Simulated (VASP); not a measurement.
# TiB2 (AlB2 type) (P6/mmm) in VASP: a series of runs

TiB2 (AlB2 type) is run at these levels: r2SCAN; tasks: single point.

All numbers are computed with VASP 6.6.1; they aren't measurements. Logs are shortened: lines on timing, memory, paths and dates and some standing lists are left out, and cuts for length are marked.

**1. The cell of the first run**

Symmetry: P6/mmm, No. 191, hexagonal system. Conventional cell: a = 2.622 Å, b = 2.622 Å, c = 2.659 Å, α = 90.00°, β = 90.00°, γ = 120.00°. Within 2.7 Å of Ti (site symmetry 6/mmm) lie 12 B at 2.01 Å and 8 Ti at 2.62 to 2.66 Å. B (site symmetry -6m2) has 3 B at 1.51 Å and 6 Ti at 2.01 Å within 2.1 Å.

**2. Single point, r2SCAN**

POSCAR reads:

```
TiB2
1.0
    2.6221727662      0.0000000000      0.0000000000
   -1.3110863831      2.2708682287      0.0000000000
    0.0000000000      0.0000000000      2.6588284394
Ti B
1 2
Direct
    0.0000000000      0.0000000000      0.0000000000
    0.3333333333      0.6666666667      0.5000000000
    0.6666666667      0.3333333333      0.5000000000
```

INCAR.step1 reads:

```
SYSTEM = TiB2
PREC = Accurate ; ENCUT = 520
ISMEAR = -1 ; SIGMA = 0.08
LREAL = .FALSE. ; LASPH = .TRUE.
NELM = 60 ; NBANDS = 16
GGA = PE ; ALGO = Normal
EDIFF = 1E-4 ; LWAVE = .TRUE.
LCHARG = .FALSE.
```

INCAR.step2 reads:

```
SYSTEM = TiB2
PREC = Accurate ; ENCUT = 520
EDIFF = 1E-6 ; ISMEAR = -1
SIGMA = 0.08 ; LREAL = .FALSE.
LASPH = .TRUE. ; NELM = 60
ALGO = Normal ; ISIF = 2
LWAVE = .FALSE. ; LCHARG = .FALSE.
METAGGA = R2SCAN ; LMIXTAU = .TRUE.
NBANDS = 16 ; ISTART = 1
```

KPOINTS reads:

```
Automatic mesh
0
G
  12 12 10
  0 0 0
```

Potentials or basis: VASP PAW PBE potentials, release 64 (Ti_sv, B).

The run is started by

```bash
> cat potpaw_PBE.64/Ti_sv/POTCAR potpaw_PBE.64/B/POTCAR > POTCAR
> cp INCAR.step1 INCAR
> mpirun -np 1 vasp_std > vasp.out
> cp INCAR.step2 INCAR
> mpirun -np 1 vasp_std > vasp.out
```

OUTCAR:

```text
SYSTEM = TiB2
   PREC = Accurate
   ENCUT = 520
   EDIFF = 1E-6
   ISMEAR = -1
   LREAL = .FALSE.
   LASPH = .TRUE.
   NELM = 60
   ISIF = 2
   METAGGA = R2SCAN
   ISTART = 1

 ion  position               nearest neighbor table
   1  0.000  0.000  0.000-   2 2.01   3 2.01   2 2.01   3 2.01   3 2.01   3 2.01   2 2.01   2 2.01
                             3 2.01   3 2.01   2 2.01   2 2.01
   2  0.333  0.667  0.500-   3 1.51   3 1.51   3 1.51   1 2.01   1 2.01   1 2.01   1 2.01   1 2.01
                             1 2.01
   3  0.667  0.333  0.500-   2 1.51   2 1.51   2 1.51   1 2.01   1 2.01   1 2.01   1 2.01   1 2.01
                             1 2.01

  LATTYP: Found a hexagonal cell.
 ALAT       =     2.6221727662
 C/A-ratio  =     1.0139791221

  Lattice vectors:

 A1 = (   2.6221727662,   0.0000000000,   0.0000000000)
 A2 = (  -1.3110863831,   2.2708682287,   0.0000000000)
 A3 = (   0.0000000000,   0.0000000000,   2.6588284394)

Analysis of symmetry for initial positions (statically):
=====================================================================
 Subroutine PRICEL returns:
 Original cell was already a primitive cell.

 Routine SETGRP: Setting up the symmetry group for a
 hexagonal supercell.

 Subroutine GETGRP returns: Found 24 space group operations
 (whereof 24 operations were pure point group operations)
 out of a pool of 24 trial point group operations.

The static configuration has the point symmetry D_6h.

Analysis of symmetry for dynamics (positions and initial velocities):
=====================================================================
 Subroutine PRICEL returns:
 Original cell was already a primitive cell.

 Routine SETGRP: Setting up the symmetry group for a
 hexagonal supercell.

 Subroutine GETGRP returns: Found 24 space group operations
 (whereof 24 operations were pure point group operations)
 out of a pool of 24 trial point group operations.

The dynamic configuration has the point symmetry D_6h.

 Subroutine INISYM returns: Found 24 space group operations
 (whereof 24 operations are pure point group operations),
 and found     1 'primitive' translations

----------------------------------------------------------------------------------------

                                     Primitive cell

[... 90 lines left out ...]
   ENCUT  =  520.0 eV  38.22 Ry    6.18 a.u.   4.88  4.88  4.94*2*pi/ulx,y,z
   NELM   =     60;   NELMIN=  2; NELMDL=  0     # of ELM steps
   EDIFF  = 0.1E-05   stopping-criterion for ELM
   LREAL  =      F    real-space projection
   EDIFFG = 0.1E-04   stopping-criterion for IOM
   NSW    =      0    number of steps for IOM
   IBRION =     -1    ionic relax: 0-MD 1-quasi-New 2-CG
   NFREE  =      0    steps in history (QN), initial steepest desc. (CG)
   ISIF   =      2    stress and relaxation
   ISYM   =      2    0-nonsym 1-usesym 2-fastsym
   POTIM  = 0.5000    time-step for ionic-motion
   TEBEG  =    0.0;   TEEND  =   0.0 temperature during run
   PSTRESS=    0.0 pullay stress
   NELECT =      18.0000    total number of electrons
   NUPDOWN=      -1.0000    fix difference up-down
   EMIN   =  10.00;   EMAX   =-10.00  energy-range for DOS
   EFERMI =   0.00;   METHOD = LEGACY
   ISMEAR =    -1;   SIGMA  =   0.08  broadening in eV -4-tet -1-fermi 0-gaus
   EFERMI_NEDOS =   21; number of points for ismear=-14 and -15
   IALGO  =     38    algorithm
   IMIX   =      4    mixing-type and parameters
     AMIX     =   0.40;   BMIX     =  1.00
     AMIX_MAG =   1.60;   BMIX_MAG =  1.00
  volume/ion in A,a.u.               =       5.28        35.61
  Fermi-wavevector in a.u.,A,eV,Ry     =   1.708642  3.228866 39.721644  2.919458
  Thomas-Fermi vector in A             =   2.787273
   LORBIT       =      0    0 simple, 1 ext, 2 COOP (PROOUT), +10 PAW based schemes
   METAGGA = R2SCAN    functional components
   LHFCALC =     F    Hartree Fock is set to
   AEXX    =    0.0000 exact exchange contribution
   IVDW    =     0    specifies the selected vdW correction
   LEPSILON=     F    determine dielectric tensor
   LRPA    =     F    only Hartree local field effects (RPA)
 non-spin polarized calculation
  energy-cutoff  :      520.00
  volume of cell :       15.83
 maximum number of plane-waves:       442
 NGX is ok and might be reduce to    20
   NGX =  9   NGY =  9   NGZ =  9

 number of electron      18.0000003 magnetization

 Free energy of the ion-electron system (eV)
  ---------------------------------------------------
  ext. energy  EPLUGINS =         0.00000000
  ---------------------------------------------------
  free energy    TOTEN  =       -24.55267907 eV

  energy without entropy =      -24.54851780  energy(sigma->0) =      -24.55059843

 E-fermi :  16.1690     XC(G=0): -16.6361

 val. band max:       16.0322088447   @ k =   0.0833  -0.0000   0.3000
 cond. band min:      16.2136125915   @ k =   0.0833  -0.0000   0.5000
 fundamental gap:      0.1814037468
 Fermi energy:        16.1690424907

 k-point     1 :       0.0000    0.0000    0.0000
  band No.  band energies     occupation
      1     -41.9583      2.00000
      2     -17.1988      2.00000
      3     -16.4430      2.00000
      4     -16.4430      2.00000
      5      -0.3578      2.00000
      6      11.6277      2.00000
[... 433 lines left out ...]
      3     -17.0564      2.00000
      4     -16.7564      2.00000
      5       2.5457      2.00000
      6       7.7192      2.00000
[... 8 lines left out ...]
     15      30.3044      0.00000
     16      32.3084      0.00000

 [... further k-points ...]

------------------------ aborting loop because EDIFF is reached ----------------------------------------

  FORCE on cell =-STRESS in cart. coord.  units (eV):
  Direction    XX          YY          ZZ          XY          YZ          ZX
  --------------------------------------------------------------------------------------
  -------------------------------------------------------------------------------------
  Total       30.5750769     30.5750769     30.5590004      0.0000000      0.0000000      0.0000000
  in kB     3094.1017286   3094.1017287   3092.4748337      0.0000000      0.0000000      0.0000000
  external PRESSURE =    3093.5594303 kB  Pullay stress =       0.0000000 kB

 VOLUME and BASIS-vectors are now :
 -----------------------------------------------------------------------------
  energy-cutoff  :      520.00
  volume of cell :       15.83
      direct lattice vectors                 reciprocal lattice vectors
     2.622172766  0.000000000  0.000000000     0.381363125  0.220180103  0.000000000
    -1.311086383  2.270868229  0.000000000     0.000000000  0.440360206  0.000000000
     0.000000000  0.000000000  2.658828439     0.000000000  0.000000000  0.376105500

 POSITION                                       TOTAL-FORCE (eV/Angst)
 -----------------------------------------------------------------------------------
      0.00000      0.00000      0.00000        -0.000000      0.000000      0.000000
     -0.00000      1.51391      1.32941         0.000000      0.000000      0.000000
      1.31109      0.75696      1.32941        -0.000000     -0.000000      0.000000
 -----------------------------------------------------------------------------------
    total drift:                               -0.000000      0.000000      0.000000

  FREE ENERGIE OF THE ION-ELECTRON SYSTEM (eV)
  ---------------------------------------------------
  free  energy   TOTEN  =       -24.5526790689 eV

  energy  without entropy=      -24.5485177957  energy(sigma->0) =      -24.55059843
```

OUTCAR.step1:

```text
SYSTEM = TiB2
   PREC = Accurate
   ENCUT = 520
   ISMEAR = -1
   LREAL = .FALSE.
   LASPH = .TRUE.
   NELM = 60
[... 683 lines left out ...]
      0.00000      0.00000      0.00000         0.000000      0.000000      0.000000
     -0.00000      1.51391      1.32941         0.000000     -0.000000      0.000000
      1.31109      0.75696      1.32941        -0.000000      0.000000      0.000000
 -----------------------------------------------------------------------------------
    total drift:                               -0.000000      0.000000      0.000000

  FREE ENERGIE OF THE ION-ELECTRON SYSTEM (eV)
  ---------------------------------------------------
  free  energy   TOTEN  =       -18.0801139131 eV

  energy  without entropy=      -18.0755467740  energy(sigma->0) =      -18.07783034
```

OSZICAR.step1:

```text
N       E                     dE             d eps       ncg     rms          rms(c)
DAV:   1     0.130740373101E+03    0.13074E+03   -0.92082E+03  3672   0.142E+03
DAV:   2    -0.176920159268E+02   -0.14843E+03   -0.14241E+03  4024   0.363E+02
DAV:   3    -0.235418430903E+02   -0.58498E+01   -0.58126E+01  4736   0.724E+01
DAV:   4    -0.236836807251E+02   -0.14184E+00   -0.14178E+00  4664   0.958E+00
DAV:   5    -0.236879890029E+02   -0.43083E-02   -0.43082E-02  4648   0.136E+00    0.384E+01
DAV:   6    -0.179556220525E+02    0.57324E+01   -0.13761E+01  5440   0.605E+01    0.126E+01
DAV:   7    -0.179967170897E+02   -0.41095E-01   -0.10450E+00  4232   0.856E+00    0.793E+00
DAV:   8    -0.180836855868E+02   -0.86968E-01   -0.41470E-01  5656   0.756E+00    0.109E+00
DAV:   9    -0.180821408816E+02    0.15447E-02   -0.17222E-02  4208   0.190E+00    0.381E-01
DAV:  10    -0.180802530750E+02    0.18878E-02   -0.27742E-03  4168   0.562E-01    0.876E-02
DAV:  11    -0.180801073588E+02    0.14572E-03   -0.74851E-04  4248   0.443E-01    0.160E-01
DAV:  12    -0.180801139131E+02   -0.65542E-05   -0.57136E-05  2096   0.102E-01
   1 F= -.18080114E+02 E0= -.18077830E+02  d E =-.456714E-02
```

Wall time 2.2 min (1 thread of Intel Xeon 8259CL, shared host); peak memory 0.15 GiB.

What came out:

```
Free energy            : -24.5527 eV
Pressure               : 309.4 GPa
Band gap on the k mesh : zero (bands 9 and 10 overlap by 1.60 eV)
```

Levels at points of the mesh, in eV from the Fermi level:
```csv
k point,band 7,band 8,band 9,band 10,band 11,band 12
"(0.00, 0.00, 0.00)",-4.54,-3.66,-1.31,3.92,3.92,7.46
"(0.50, 0.00, 0.00)",-4.66,-4.06,-4.05,2.80,5.13,5.76
"(0.00, 0.00, 0.50)",-0.89,-0.89,-0.81,-0.81,0.71,0.71
"(0.50, 0.00, 0.50)",-7.39,-6.15,-2.57,5.67,5.70,9.17
```

Caveat: the cell stands under pressure; the PAW data sets were made with another functional, which shifts forces and pressure a little.

(Continued in part 2 of 3.)

The gap in the log of VASP goes by the Fermi energy; the results here count the filled bands.